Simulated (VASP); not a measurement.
# Mg2Si (Fm-3m) in VASP: further runs

Runs on Mg2Si. Level: r2SCAN. Tasks: elastic constants.

Everything below comes from runs of VASP 6.6.1. Logs are shortened: lines on timing, memory, paths and dates and some standing lists are left out, and cuts for length are marked.

## (1) The cell of the first run

The structure is cubic, space group Fm-3m (No. 225). Conventional cell: a = 6.339 Å, b = 6.339 Å, c = 6.339 Å, α = 90.00°, β = 90.00°, γ = 90.00°. Mg (site symmetry -43m) has 4 Si at 2.74 Å and 6 Mg at 3.17 Å within 3.6 Å. Within 3.6 Å of Si (site symmetry m-3m) lie 8 Mg at 2.74 Å.

## (2) Elastic constants, r2SCAN

INCAR reads:

```
SYSTEM = Mg2Si
ALGO = Normal
EDIFF = 1E-8
ENCUT = 660
GGA_COMPAT = .FALSE.
IBRION = 6
ISIF = 3
ISMEAR = 0
LASPH = .TRUE.
LCHARG = .TRUE.
LMIXTAU = .TRUE.
LREAL = .FALSE.
LWAVE = .FALSE.
METAGGA = R2SCAN
NELM = 120
NFREE = 2
NSW = 1
POTIM = 0.015
PREC = Accurate
SIGMA = 0.01
```

KPOINTS reads:

```
k-points
0
G
  6 6 6
  0 0 0
```

POSCAR reads:

```
Mg2Si
1.0
    0.0000000000      3.1692676928      3.1692676928
    3.1692676928      0.0000000000      3.1692676928
    3.1692676928      3.1692676928      0.0000000000
Mg Si
2 1
Direct
    0.2500000000      0.2500000000      0.2500000000
    0.7500000000      0.7500000000      0.7500000000
    0.0000000000      0.0000000000      0.0000000000
```

Potentials or basis: VASP PAW PBE potentials, release 64 (Mg, Si).

The run is started by

```console
$ cat potpaw_PBE.64/Mg/POTCAR potpaw_PBE.64/Si/POTCAR > POTCAR
$ mpirun -np 1 vasp_std > vasp.out
```

OUTCAR:

```text
SYSTEM = Mg2Si
   EDIFF = 1E-8
   ENCUT = 660
   IBRION = 6
   ISIF = 3
   ISMEAR = 0
   LASPH = .TRUE.
   LREAL = .FALSE.
   METAGGA = R2SCAN
   NELM = 120
   NFREE = 2
   NSW = 1
   POTIM = 0.015
   PREC = Accurate

 ion  position               nearest neighbor table
   1  0.250  0.250  0.250-   3 2.74   3 2.74   3 2.74   3 2.74   2 3.17   2 3.17   2 3.17   2 3.17
                             2 3.17   2 3.17
   2  0.750  0.750  0.750-   3 2.74   3 2.74   3 2.74   3 2.74   1 3.17   1 3.17   1 3.17   1 3.17
                             1 3.17   1 3.17
   3  0.000  0.000  0.000-   2 2.74   2 2.74   2 2.74   1 2.74   2 2.74   1 2.74   1 2.74   1 2.74

  LATTYP: Found a face centered cubic cell.
 ALAT       =     6.3385353856

  Lattice vectors:

 A1 = (   0.0000000000,   3.1692676928,   3.1692676928)
 A2 = (   3.1692676928,   0.0000000000,   3.1692676928)
 A3 = (   3.1692676928,   3.1692676928,   0.0000000000)

Analysis of symmetry for initial positions (statically):
=====================================================================
 Subroutine PRICEL returns:
 Original cell was already a primitive cell.

 Routine SETGRP: Setting up the symmetry group for a
 face centered cubic supercell.

 Subroutine GETGRP returns: Found 48 space group operations
 (whereof 48 operations were pure point group operations)
 out of a pool of 48 trial point group operations.

The static configuration has the point symmetry O_h .

Analysis of symmetry for dynamics (positions and initial velocities):
=====================================================================
 Subroutine PRICEL returns:
 Original cell was already a primitive cell.

 Routine SETGRP: Setting up the symmetry group for a
 face centered cubic supercell.

 Subroutine GETGRP returns: Found 48 space group operations
 (whereof 48 operations were pure point group operations)
 out of a pool of 48 trial point group operations.

The dynamic configuration has the point symmetry O_h .

[... 598 lines left out ...]
 k-point    24 :       0.0000   -0.3333    0.3333
  band No.  band energies     occupation
      1      -4.0408      2.00000
      2      -0.3043      2.00000
      3      -0.2200      2.00000
      4       2.1057      2.00000
      5       4.8815      0.00000
      6       8.1452      0.00000
      7       9.1532      0.00000
      8       9.3828      0.00000

 [... further k-points ...]
[... 5 lines left out ...]
  --------------------------------------------------------------------------------------
  -------------------------------------------------------------------------------------
  Total       -0.1203223     -0.1192378     -0.1192378      0.0000000     -0.0000000     -0.0000000
  in kB       -3.0279582     -3.0006678     -3.0006678      0.0000000     -0.0000000     -0.0000000
  external PRESSURE =      -3.0097646 kB  Pullay stress =       0.0000000 kB
[... 18 lines left out ...]
  FREE ENERGIE OF THE ION-ELECTRON SYSTEM (eV)
  ---------------------------------------------------
  free  energy   TOTEN  =       -17.6688178374 eV

  energy  without entropy=      -17.6688178374  energy(sigma->0) =      -17.66881784

 INTERNAL STRAIN TENSORS FROM STRAINED CELLS
 ============================================

 INTERNAL STRAIN TENSOR FOR ION    1 for displacements in x,y,z  (eV/Angst):
          X           Y           Z          XY          YZ          ZX
  --------------------------------------------------------------------------------
  x    -0.00000    -0.00000    -0.00000     0.00000    -1.40547     0.00000
  y    -0.00000    -0.00000    -0.00000     0.00000     0.00000    -1.40548
  z    -0.00000     0.00000    -0.00000    -1.40548     0.00000    -0.00000

 INTERNAL STRAIN TENSORS FROM DISPLACED ATOMS
 ============================================

 INTERNAL STRAIN TENSOR FOR ION    1 for displacements in x,y,z  (eV/Angst):
          X           Y           Z          XY          YZ          ZX
  --------------------------------------------------------------------------------
  x     0.00000    -0.00000    -0.00000     0.00000    -1.40109     0.00000
  y    -0.00000     0.00000    -0.00000     0.00000     0.00000    -1.40109
  z    -0.00000    -0.00000     0.00000    -1.40109     0.00000     0.00000

 INTERNAL STRAIN TENSOR FOR ION    3 for displacements in x,y,z  (eV/Angst):
          X           Y           Z          XY          YZ          ZX
  --------------------------------------------------------------------------------
  x     0.00000     0.00000     0.00000     0.00000     0.00000     0.00000
  y     0.00000     0.00000     0.00000     0.00000     0.00000     0.00000
  z     0.00000     0.00000     0.00000     0.00000     0.00000     0.00000

 Eigenvectors and eigenvalues of the dynamical matrix
 ----------------------------------------------------

   1 f  =    8.486828 THz    53.324316 2PiTHz  283.090125 cm-1    35.098686 meV
             X         Y         Z           dx          dy          dz
      1.584634  1.584634  1.584634    -0.417829    0.056865   -0.074058
      4.753902  4.753902  4.753902    -0.417829    0.056865   -0.074058
      0.000000  0.000000  0.000000     0.776708   -0.105707    0.137667
[... 43 lines left out ...]
   9 f/i=    0.003594 THz     0.022582 2PiTHz    0.119883 cm-1     0.014864 meV
             X         Y         Z           dx          dy          dz
      1.584634  1.584634  1.584634     0.010880   -0.065067   -0.558881
      4.753902  4.753902  4.753902     0.010880   -0.065067   -0.558881
      0.000000  0.000000  0.000000     0.011706   -0.070005   -0.601299

--------------------------------------------------------------------------------------------------------

 ELASTIC MODULI CONTR FROM IONIC RELAXATION (kBar)
 Direction    XX          YY          ZZ          XY          YZ          ZX
 --------------------------------------------------------------------------------
 XX          -0.0000     -0.0000     -0.0000     -0.0000     -0.0000     -0.0000
 YY          -0.0000     -0.0000     -0.0000     -0.0000     -0.0000     -0.0000
 ZZ          -0.0000     -0.0000     -0.0000      0.0000     -0.0000     -0.0000
 XY          -0.0000     -0.0000      0.0000    -15.8574      0.0000      0.0000
 YZ          -0.0000     -0.0000     -0.0000      0.0000    -15.8574     -0.0000
 ZX          -0.0000     -0.0000     -0.0000      0.0000     -0.0000    -15.8574
 --------------------------------------------------------------------------------

 TOTAL ELASTIC MODULI (kBar)
 Direction    XX          YY          ZZ          XY          YZ          ZX
 --------------------------------------------------------------------------------
 XX        1280.3868    234.6311    234.6311      0.0000     -0.0000      0.0000
 YY         234.6311   1280.3868    234.6311      0.0000      0.0000     -0.0000
 ZZ         234.6311    234.6311   1280.3868     -0.0000      0.0000     -0.0000
 XY           0.0000      0.0000     -0.0000    501.6295      0.0000      0.0000
 YZ          -0.0000      0.0000      0.0000      0.0000    501.6295     -0.0000
 ZX           0.0000     -0.0000     -0.0000      0.0000     -0.0000    501.6295
 --------------------------------------------------------------------------------
```

stdout:

```text
POSCAR found type information on POSCAR MgSi
 POSCAR found :  2 types and       3 ions
 scaLAPACK will be used
 -----------------------------------------------------------------------------
|                                                                             |
|                                                                             |
|     You enforced a specific xc type in the INCAR file but a different       |
|     I HOPE YOU KNOW WHAT YOU ARE DOING!                                     |
|                                                                             |
[... 33 lines left out ...]
 Finite differences progress:
 bond charge predicted
 Finite differences progress:
 bond charge predicted
 Finite differences progress:
 bond charge predicted
 Finite differences progress:
 bond charge predicted
 Finite differences progress:
 bond charge predicted
 Finite differences progress:
```

Wall time 59 min (1 thread of Oxide Virtual Turin-like, shared host); peak memory 0.29 GiB.

Results:

```yaml
Elastic_constants_C11_C12_C44: 128, 23, 50 GPa
Voigt_bulk_modulus: 58 GPa
Highest_phonon_frequency_at_Γ: 283 cm⁻¹
```

Phonon frequencies in cm⁻¹ (negative: imaginary):
```
              q point                    frequencies
(0.000, 0.000, 0.000)  0 0 0 264 264 264 283 283 283
```

Elastic tensor in Voigt notation (GPa, in the Cartesian axes of the cell as first typed):
```
128  23  23   0   0   0
 23 128  23   0   0   0
 23  23 128   0   0   0
  0   0   0  50   0   0
  0   0   0   0  50   0
  0   0   0   0   0  50
```

Clamped-ion elastic tensor (GPa):
```
128  23  23   0   0   0
 23 128  23   0   0   0
 23  23 128   0   0   0
  0   0   0  52   0   0
  0   0   0   0  52   0
  0   0   0   0   0  52
```

Note on the elastic constants: the cell is under a tension of 0.31 GPa (a pressure of −0.31 GPa), the mean of the first three numbers on OUTCAR's first "in kB" line. That line isn't among those quoted here. By the convention of its IBRION = 6 tables, VASP leaves the pressure out of the nine constants of the upper-left block (C11, C12, …, C33). The slopes of stress against strain, which give the moduli and decide stability, include it. So 0.31 GPa was taken from those nine, and the others, such as C44, are unchanged. The table in the OUTCAR excerpt is as VASP printed it.

Caveat: the PAW data sets were made with another functional, which shifts forces and pressure a little.

## (3) Elastic constants, r2SCAN

This run uses another cell than the first one, of 17.71 Å³/atom.

INCAR reads:

```
  PREC = Accurate
  ENCUT = 660
  EDIFF = 1E-8
  ISMEAR = 0
  SIGMA = 0.01
  LREAL = False
  LASPH = True
  NELM = 120
  ALGO = Normal
  ISIF = 3
  LWAVE = False
  LCHARG = False
  METAGGA = R2SCAN
  LMIXTAU = True
  NBANDS = 11
  IBRION = 6
  NFREE = 2
  POTIM = 0.015
  NSW = 1
  GGA_COMPAT = False
```

KPOINTS reads:

```
Automatic mesh
0
Gamma
  6 6 6
```

POSCAR reads:

```
Mg2Si
1.0
    0.0000000000      2.9839878016      2.9839878016
    2.9839878016      0.0000000000      2.9839878016
    2.9839878016      2.9839878016      0.0000000000
Mg Si
2 1
Direct
    0.2500000000      0.2500000000      0.2500000000
    0.7500000000      0.7500000000      0.7500000000
    0.0000000000      0.0000000000      0.0000000000
```

Potentials or basis: VASP PAW PBE potentials, release 64 (Mg, Si).

The run is started by

```console
$ cat potpaw_PBE.64/Mg/POTCAR potpaw_PBE.64/Si/POTCAR > POTCAR
$ mpirun -np 1 vasp_std > vasp.out
```

Run time: 60 min. Hardware: 1 thread of Oxide Virtual Turin-like, shared host; peak memory 0.27 GiB.

The run converged. Its results:

```
Elastic constants C11, C12, C44 : 199, 70, 73 GPa
Voigt bulk modulus              : 113 GPa
Highest phonon frequency at Γ   : 382 cm⁻¹
```

Phonon frequencies in cm⁻¹ (negative: imaginary):
```tsv
q point	frequencies
(0.000, 0.000, 0.000)	0 0 0 331 331 331 382 382 382
```

Elastic tensor in Voigt notation (GPa, in the Cartesian axes of the cell as first typed):
```
199  70  70   0   0   0
 70 199  70   0   0   0
 70  70 199   0   0   0
  0   0   0  73   0   0
  0   0   0   0  73   0
  0   0   0   0   0  73
```

Clamped-ion elastic tensor (GPa):
```
199  70  70   0   0   0
 70 199  70   0   0   0
 70  70 199   0   0   0
  0   0   0  88   0   0
  0   0   0   0  88   0
  0   0   0   0   0  88
```

Note on the elastic constants: here the cell is under a pressure of 14.7 GPa, so 14.7 GPa was added to the nine constants of the upper-left block (C11, C12, …, C33). That makes C11 199 GPa in place of 184, and the Voigt bulk modulus 113 GPa in place of 98.

Caveat: the cell is under stress, which shifts elastic constants; the PAW data sets were made with another functional, which shifts forces and pressure a little.
